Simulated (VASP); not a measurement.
Here is a VASP 6.6.1 calculation.

The input INCAR:

```
SYSTEM = InAsH2
ALGO = Normal
DIPOL = 0.5 0.5 0.279
EDIFF = 1E-6
ENCUT = 400
GGA = PE
GGA_COMPAT = .FALSE.
IDIPOL = 3
ISIF = 2
ISMEAR = 0
IVDW = 12
LASPH = .TRUE.
LCHARG = .TRUE.
LDIPOL = .TRUE.
LELF = .TRUE.
LREAL = .FALSE.
LVACPOTAV = .TRUE.
LVHAR = .TRUE.
LWAVE = .FALSE.
NBANDS = 18
NELM = 120
NELMDL = -8
PREC = Accurate
SIGMA = 0.05
```

File KPOINTS:

```
k-points
0
G
  6 6 1
  0 0 0
```

POSCAR

```
InAsH2
1.0
    4.3353547912      0.0000000000      0.0000000000
   -2.1676773956      3.7545273836      0.0000000000
    0.0000000000      0.0000000000     18.6695326066
In As H
1 1 2
Direct
    0.3333333333      0.6666666667      0.2501151317
    0.6666666667      0.3333333333      0.2142528195
   -0.1332070910      0.0000000000      0.3256392506
    0.1332070910      0.0000000000      0.3256392506
```

Potentials or basis: VASP PAW PBE potentials, release 64 (In_d, As, H).

Run with:

```bash
$ cat potpaw_PBE.64/In_d/POTCAR potpaw_PBE.64/As/POTCAR potpaw_PBE.64/H/POTCAR > POTCAR
$ mpirun -np 1 vasp_std > vasp.out
```

(1) Predict the largest force.

(2) What does it give for the dispersion energy per atom?

(3) Predict the band gap on the k mesh.

Results:

(1) 3.603 eV/Å.

(2) -0.112 eV.

(3) 0.93 eV.

Caveat: spin-orbit coupling is left out, which moves the levels of the heavy elements.

Timing: the PBE+D3(BJ) single point behind this (4 atoms in its input) took 1.7 min on one MPI rank of Intel Xeon 8481C. The host was shared, so the time is rough.
